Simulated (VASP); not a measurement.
**C: single point with PBE**

Crystal: C.

```
C
1.0
     1.78574   -1.78574    0.00000
     1.78574    0.00000   -1.78574
     7.32152    6.96438    7.14295
C
12
Direct
  0.63958 0.66667 0.27087
  0.98958 0.00000 0.10420
  0.28958 0.33333 0.43753
  0.58958 0.66667 0.77087
  0.93958 0.00000 0.60420
  0.23958 0.33333 0.93753
  0.62708 0.66667 0.39587
  0.97708 0.00000 0.22920
  0.27708 0.33333 0.56253
  0.57708 0.66667 0.89587
  0.92708 0.00000 0.72920
  0.32708 0.33333 0.06253
```

This cell differs from its parent crystal: the part above a cut slid along it.

* Program: VASP 6.6.1
* Task: single point
* Functional: PBE
* Potentials or basis: VASP PAW PBE potentials, release 64 (C)
* Cutoff: 520 eV
* k mesh: 10 × 10 × 2
* Occupations: gaussian, width 0.05 eV
* Spin: no spin polarisation
* Dipole correction: no
* Further INCAR settings: ALGO = Normal; EDIFF = 1e-06; NBANDS = 36

```
Pressure               : 0.7 GPa
Largest force          : 1.849 eV/Å
Band gap on the k mesh : 3.64 eV
```

Forces in eV/Å, atoms in the order of the input:
```
C    0.003 -0.005  0.000
C    0.017 -0.008  0.082
C    0.002 -0.002  0.000
C    0.134 -0.155 -0.023
C    0.014 -0.015 -0.002
C    1.302 -1.313  0.007
C   -0.014  0.015  0.002
C   -0.134  0.155  0.023
C   -0.002  0.002  0.000
C   -0.017  0.008 -0.082
C   -0.003  0.005  0.000
C   -1.302  1.313 -0.007
```

Stress tensor (GPa, compression positive):
```
-7.39  0.50 -4.05
 0.50  7.87  4.62
-4.05  4.62  1.57
```

Levels at points of the mesh, in eV from the valence-band top:
```
           k point  band 20  band 21  band 22  band 23  band 24  band 25  band 26  band 27  band 28  band 29
(0.00, 0.00, 0.00)    -1.22    -1.19    -0.39    -0.24     0.00     5.24     5.37     5.46     6.45     6.55
(0.50, 0.00, 0.00)    -4.90    -4.18    -4.16    -3.07    -2.69     3.92     4.54     5.00     5.04     6.76
(0.50, 0.50, 0.00)    -5.30    -4.19    -4.16    -3.18    -2.98     4.53     4.75     5.05     5.14     6.77
(0.00, 0.50, 0.00)    -5.19    -4.21    -4.14    -3.18    -2.77     4.51     4.57     5.03     5.10     6.81
(0.00, 0.00, 0.50)    -1.41    -0.65    -0.54    -0.52    -0.45     5.60     5.71     5.78     5.93     6.08
(0.50, 0.00, 0.50)    -5.07    -3.62    -3.52    -3.35    -3.07     4.18     4.55     5.02     5.64     5.85
(0.50, 0.50, 0.50)    -5.06    -3.95    -3.70    -3.35    -3.35     4.55     4.62     5.70     5.74     5.86
(0.00, 0.50, 0.50)    -5.03    -3.84    -3.65    -3.34    -3.13     4.54     4.60     5.62     5.69     5.83
```

Run time: 2.1 min on 1 thread of Intel(R) Xeon(R) Platinum 8559C (Emerald Rapids), with other jobs on the host, peak memory 0.28 GiB.

Caveat: the cell differs from its parent crystal (the part above a cut slid along it); the stress differs along the axes, from -7 to 8 GPa; forces of over 1 eV/Å act on the atoms, so gaps and moduli don't describe the material at rest. A k mesh can miss the band edges.
